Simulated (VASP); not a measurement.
# Pd3I in VASP: notebook, part 2 of 2

VASP 6.6.1. The steps go on from the part before.

**4. Single point, PBE (atoms moved at random)**

The input, INCAR:

```
ALGO     = Normal         # electronic algorithm
EDIFF    = 1E-7           # SCF threshold, eV
ENCUT    = 520            # plane-wave cutoff, eV
GGA      = PE             # functional
ISIF     = 2              # what is computed and relaxed
ISMEAR   = -1             # smearing method
LASPH    = T              # aspherical terms in the spheres
LCHARG   = T              # write CHGCAR
LELF     = T              # ELF
LREAL    = F              # projectors in reciprocal space
LVHAR    = T            
LWAVE    = F              # write WAVECAR
NBANDS   = 26             # bands
NELM     = 60             # most SCF steps
PREC     = Accurate       # precision mode
SIGMA    = 0.05           # smearing width, eV
```

The input, KPOINTS:

```
k-points
0
Gamma
  9 9 9
```

The input, POSCAR:

```
Pd3I
1.0
   -2.1469490000      2.1469490000      3.8759100000
    2.1469490000     -2.1469490000      3.8759100000
    2.1469490000      2.1469490000     -3.8759100000
I Pd
1 3
Direct
   -0.0042590000     -0.0032520000     -0.0084710000
    0.5020540000      0.5023260000      0.0010920000
    0.2436390000      0.7339870000      0.4839260000
    0.7476760000      0.2541000000      0.5039300000
```

Potentials or basis: VASP PAW PBE potentials, release 64 (I, Pd).

On the command line:

```sh
> cat potpaw_PBE.64/I/POTCAR potpaw_PBE.64/Pd/POTCAR > POTCAR
> mpirun -np 1 vasp_std > vasp.out
```

OUTCAR:

```text
EDIFF = 1E-7
   ENCUT = 520
   GGA = PE
   ISIF = 2
   ISMEAR = -1
   LASPH = T
   LREAL = F
   NELM = 60
   PREC = Accurate

 ion  position               nearest neighbor table
   1  0.996  0.997  0.992-   3 2.84   4 2.87   4 2.87   4 2.90   3 2.90   3 2.91   3 2.92   4 2.93
                             2 3.01   2 3.03   2 3.04   2 3.07
   2  0.502  0.502  0.001-   3 2.86   4 2.86   3 2.87   3 2.88   4 2.89   4 2.90   4 2.91   3 2.96
                             1 3.01   1 3.03   1 3.04   1 3.07
   3  0.244  0.734  0.484-   1 2.84   2 2.86   2 2.87   2 2.88   1 2.90   1 2.91   1 2.92   2 2.96
                             4 2.98   4 2.99   4 3.09   4 3.10
   4  0.748  0.254  0.504-   2 2.86   1 2.87   1 2.87   2 2.89   1 2.90   2 2.90   2 2.91   1 2.93
                             3 2.98   3 2.99   3 3.09   3 3.10

  LATTYP: Found a body centered tetragonal cell.
 ALAT       =     4.2938980000
 C/A-ratio  =     1.8053106990

  Lattice vectors:

 A1 = (  -2.1469490000,   2.1469490000,   3.8759100000)
 A2 = (   2.1469490000,  -2.1469490000,   3.8759100000)
 A3 = (   2.1469490000,   2.1469490000,  -3.8759100000)

Analysis of symmetry for initial positions (statically):
[... 178 lines left out ...]

 val. band max:        9.6705578023   @ k =  -0.2222  -0.4444   0.1111
 cond. band min:       9.6749119995   @ k =   0.4444   0.0000  -0.3333
 fundamental gap:      0.0043541971
 Fermi energy:         9.6715199835

 k-point     1 :       0.0000    0.0000    0.0000
  band No.  band energies     occupation
      1      -5.4266      2.00000
      2       3.8844      2.00000
      3       4.0916      2.00000
      4       4.0989      2.00000
      5       5.3346      2.00000
      6       5.7767      2.00000
[... 685 lines left out ...]
     25      17.1840      0.00000
     26      18.3476      0.00000

 [... further k-points ...]

------------------------ aborting loop because EDIFF is reached ----------------------------------------

  FORCE on cell =-STRESS in cart. coord.  units (eV):
  Direction    XX          YY          ZZ          XY          YZ          ZX
  --------------------------------------------------------------------------------------
  -------------------------------------------------------------------------------------
  Total       -0.1076150     -0.0661973     -0.2114751      0.0089341      0.0152012     -0.0946089
  in kB       -2.4127170     -1.4841360     -4.7412483      0.2003024      0.3408081     -2.1211218
  external PRESSURE =      -2.8793671 kB  Pullay stress =       0.0000000 kB

 VOLUME and BASIS-vectors are now :
 -----------------------------------------------------------------------------
  energy-cutoff  :      520.00
  volume of cell :       71.46
      direct lattice vectors                 reciprocal lattice vectors
    -2.146949000  2.146949000  3.875910000     0.000000000  0.232888625  0.129001963
     2.146949000 -2.146949000  3.875910000     0.232888625  0.000000000  0.129001963
     2.146949000  2.146949000 -3.875910000     0.232888625  0.232888625  0.000000000

 POSITION                                       TOTAL-FORCE (eV/Angst)
 -----------------------------------------------------------------------------------
      2.13092      2.12660      3.87963        -0.021964     -0.015823     -0.031952
      0.00293      0.00176      3.88865        -0.035843     -0.026905     -0.144389
      2.09172     -0.01379      1.91354         0.213841      0.046296      0.099346
      0.02223      2.14159      1.92961        -0.156033     -0.003568      0.076995
 -----------------------------------------------------------------------------------
    total drift:                               -0.000009     -0.000049      0.000002

  FREE ENERGIE OF THE ION-ELECTRON SYSTEM (eV)
  ---------------------------------------------------
  free  energy   TOTEN  =       -16.4769806749 eV

  energy  without entropy=      -16.4545477263  energy(sigma->0) =      -16.46576420
```

Run time: 11 min. Hardware: 1 thread of Intel Xeon Platinum 8559C (Emerald Rapids), shared host; peak memory 0.69 GiB.

What came out:

- Free energy: -16.4770 eV
- Pressure: -0.3 GPa
- Largest force: 0.240 eV/Å
- Band gap on the k mesh: zero (an odd number of electrons rules out a gap without spin polarisation)

Forces in eV/Å, atoms in the order of the input:
```
I   -0.022 -0.016 -0.032
Pd  -0.036 -0.027 -0.144
Pd   0.214  0.046  0.099
Pd  -0.156 -0.004  0.077
```

Levels at points of the mesh, in eV from the Fermi level:
```tsv
k point	band 15	band 16	band 17	band 18	band 19	band 20	band 21	band 22	band 23	band 24
(0.00, 0.00, 0.00)	-1.30	-1.10	-0.90	-0.42	-0.02	0.00	4.82	4.84	5.16	6.55
```

Caveat: the cell differs from its parent crystal (atoms moved at random); spin-orbit coupling is left out, which moves the levels of the heavy elements.

**5. Relaxation of cell and atoms, PBE+D4**

This run uses another cell than the first one, of 17.87 Å³/atom.

The input, INCAR:

```
PREC = Accurate ; ENCUT = 600
EDIFF = 1E-7 ; ISMEAR = -1
SIGMA = 0.05 ; LREAL = F
LASPH = T ; NELM = 100
ALGO = Normal ; ISIF = 3
LWAVE = F ; LCHARG = F
GGA = PE ; IVDW = 13
IBRION = 2 ; NSW = 60
EDIFFG = -0.01
```

The input, KPOINTS:

```
regular mesh
0
Gamma
  9 9 9
```

The input, POSCAR:

```
Pd3I
1.0
   -2.1469490000      2.1469490000      3.8759100000
    2.1469490000     -2.1469490000      3.8759100000
    2.1469490000      2.1469490000     -3.8759100000
I Pd
1 3
Direct
    0.0000000000      0.0000000000      0.0000000000
    0.5000000000      0.5000000000      0.0000000000
    0.2500000000      0.7500000000      0.5000000000
    0.7500000000      0.2500000000      0.5000000000
```

On the command line:

```sh
> cat potpaw_PBE.64/I/POTCAR potpaw_PBE.64/Pd/POTCAR > POTCAR
> mpirun -np 1 vasp_std > vasp.out
```

It took 3.4 min on 1 thread of Intel Xeon 6975P-C (Granite Rapids), shared host; peak memory 0.34 GiB.

It converged, with:

| Property | Result |
| --- | --- |
| Free energy | -18.5624 eV |
| Relaxed volume | 17.12 Å³/atom |
| Relaxed cell | a = 4.854 Å, b = 4.854 Å, c = 4.854 Å, α = 128.27°, β = 128.27°, γ = 76.18° |
| Space group after relaxing (to 0.1 Å) | I4/mmm (No. 139) |
| Energy gained by relaxing | 12.2 meV/atom |
| Ionic steps | 3 |
| Pressure after relaxing | 0.0 GPa |
| Band gap on the k mesh | zero (an odd number of electrons rules out a gap without spin polarisation) |
| Dispersion energy per atom | -0.528 eV |

The path:
```csv
step,energy change (eV),largest force (eV/Å),pressure (GPa),volume (Å³)
1,0.0000,0.0000,-5.00,71.46
2,-0.0036,0.0000,5.78,65.85
3,-0.0489,0.0000,-0.02,68.49
```

Final structure:
```
I Pd
1.0
    -2.11724    2.11724    3.81983
     2.11724   -2.11724    3.81983
     2.11724    2.11724   -3.81983
I Pd
1 3
Direct
  0.00000 0.00000 0.00000
  0.50000 0.50000 0.00000
  0.25000 0.75000 0.50000
  0.75000 0.25000 0.50000
```

Levels at points of the mesh, in eV from the Fermi level:
| k point | band 17 | band 18 | band 19 | band 20 | band 21 | band 22 |
| --- | --- | --- | --- | --- | --- | --- |
| (0.00, 0.00, 0.00) | -0.97 | -0.46 | 0.00 | 0.00 | 4.87 | 4.87 |

Caveat: spin-orbit coupling is left out, which moves the levels of the heavy elements.

**6. Overview**

```csv
task,level,cell,cutoff (eV),gap on the mesh (eV),pressure (GPa)
single point,PBE,"a = 4.988 Å, angles 128.3, 128.3, 76.1°, 4 atoms, atomic positions A",520,none,-4.3
single point,PBE,"a = 5.020 Å, angles 128.3, 128.3, 76.1°, 4 atoms, atomic positions A",520,none,-5.9
single point,PBE,"a = 4.924 Å, angles 128.3, 128.3, 76.1°, 4 atoms, atomic positions B",520,none,-0.3
relaxation of cell and atoms,PBE+D4,"relaxed from a = 4.924 Å, angles 128.3, 128.3, 76.1°, 4 atoms, atomic positions A",600,none,0.0
```

Alike in all rows: potentials or basis VASP PAW PBE potentials, release 64 (I, Pd); no spin polarisation; k mesh 9 × 9 × 9; smearing fermi-dirac 0.05 eV.

Caveats: spin-orbit coupling is left out, which moves the levels of the heavy elements; the cell stands under tension (at least some runs).

Absolute energies hang on the potentials; compare differences alone.

The gap in the log of VASP goes by the Fermi energy; the results here count the filled bands.